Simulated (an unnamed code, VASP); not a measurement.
ZnS in VASP and in the unnamed code

```
CELL_PARAMETERS angstrom
3.84767 0.00000 0.00000
-1.92384 3.33218 0.00000
0.00000 0.00000 18.87699
ATOMIC_POSITIONS crystal
Zn 0.00000 0.00000 0.00002
Zn 0.33333 0.66667 0.16679
Zn 0.66667 0.33333 0.33327
Zn 0.00000 0.00000 0.50002
Zn 0.66667 0.33333 0.66679
Zn 0.33333 0.66667 0.83327
S 0.00000 0.00000 0.12513
S 0.33333 0.66667 0.29165
S 0.66667 0.33333 0.45815
S 0.00000 0.00000 0.62513
S 0.66667 0.33333 0.79165
S 0.33333 0.66667 0.95815
```

Alike in both runs: functional PBE; k mesh 12 × 12 × 2; occupations gaussian, width 0.02 eV; no spin polarisation.

The unnamed code relaxed the structure, and its values are those at the end. VASP's run is a single point on that final structure, the one shown.

|  | VASP | unnamed code |
| --- | --- | --- |
| version | VASP 6.6.1 | unnamed code |
| potentials or method | VASP PAW PBE potentials, release 64 (Zn, S) | scalar-relativistic, plane waves, PAW |
| plane-wave cutoff (eV) | 520 | 420 |
| valence electrons in the cell | 108 | 108 |

```tsv
	VASP	unnamed code	unnamed code less VASP
gap on the k mesh at the Fermi level (eV)	2.04	2.04	-0.004
least direct gap on the mesh (eV)	2.04	2.04	-0.004
pressure (GPa)	0.2	0.0	-0.16
```

How long it took:

- unnamed code: 6.0 min of wall time on 1 thread of an Arm Neoverse V1, started by `dft run input.yaml --threads 1 --pin off --max-ram 2560MiB --backend cpu --events-out ev --progress --plain --runs-dir out`.

Each run was timed once on a shared host, so it is rough. The unnamed code's time covers its whole relaxation, of 5 steps. The unnamed code was a development build. These times show the scale of the cost.
